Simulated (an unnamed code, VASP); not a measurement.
# Two plane-wave programs on Al2InN3

INCAR

```
PREC = Accurate
ENCUT = 520
EDIFF = 1E-6
ISMEAR = 0
SIGMA = 0.01
LREAL = False
LASPH = True
NELM = 60
ALGO = Normal
ISIF = 2
LWAVE = False
LCHARG = False
GGA = PE
NBANDS = 26
```

The input KPOINTS:

```
regular mesh
0
Gamma
  12 12 4
```

Contents of POSCAR:

```
Al2InN3
1.0
    3.2266880272      0.0000000000      0.0000000000
   -1.6133440136      2.7943938016      0.0000000000
    0.0000000000      0.0000000000      8.0238727584
Al In N
2 1 3
Direct
    0.0000000000      0.0000000000     -0.0100934917
    0.6666666667      0.3333333333      0.6798428382
    0.3333333333      0.6666666667      0.3364989800
    0.6666666667      0.3333333333      0.9149471465
    0.3333333333      0.6666666667      0.6078091099
    0.0000000000      0.0000000000      0.2209954171
```

Input for the unnamed code:

```yaml
crystal:
  lattice:
    - [3.2266880272, 0.0, 0.0]
    - [-1.6133440136, 2.7943938016, 0.0]
    - [0.0, 0.0, 8.0238727584]
  atoms:
    - { symbol: Al, position: [0.0, 0.0, -0.0100934917] }
    - { symbol: Al, position: [0.6666666667, 0.3333333333, 0.6798428382] }
    - { symbol: In, position: [0.3333333333, 0.6666666667, 0.33649898] }
    - { symbol: "N", position: [0.6666666667, 0.3333333333, 0.9149471465] }
    - { symbol: "N", position: [0.3333333333, 0.6666666667, 0.6078091099] }
    - { symbol: "N", position: [0.0, 0.0, 0.2209954171] }
kpoints:
  mp_grid: { grid: [12, 12, 4] }
  band_path:
    path:
      - [0.0, 0.0, 0.0]
      - [0.5, 0.0, 0.0]
      - [0.3333333333, 0.3333333333, 0.0]
      - [0.0, 0.0, 0.5]
      - [0.5, 0.0, 0.5]
      - [0.3333333333, 0.3333333333, 0.5]
    npoints: 1
hamiltonian:
  xc: pbe
scf:
  occupations: { method: fixed }
  n_extra_bands: 5
output:
  forces: true
  stress: true
  eigenvalues: true
```

Alike in both runs: task single point; functional PBE; k mesh 12 × 12 × 4; no spin polarisation.

```csv
,VASP,unnamed code
version,VASP 6.6.1,unnamed code
potentials or method,"VASP PAW PBE potentials, release 64 (Al, In_d, N)","plane waves, PAW"
plane-wave cutoff (eV),520,420
occupations,"gaussian, width 0.01 eV",fixed
valence electrons in the cell,34,34
```

|  | VASP | unnamed code | unnamed code less VASP |
| --- | --- | --- | --- |
| gap on the k mesh at the Fermi level (eV) | 1.18 | 1.20 | +0.022 |
| pressure (GPa) | 4.2 | 4.3 | +0.07 |
| rms of the force components (eV/Å) | 0.048 | 0.049 | +0.0009 |

Atom by atom the forces differ by 0.009 eV/Å (rms over components).

Cost of the runs:

- unnamed code: 5.4 s of wall time on 2 threads of an Arm Neoverse V2, started by `dft run input.yaml --threads 2 --pin off --max-ram 3686MiB --backend cpu --events-out ev --progress --plain --runs-dir out`.

Each time is that of a single run on a shared host, so it is rough. A time includes anything else that the run computed. The unnamed code was a development build.
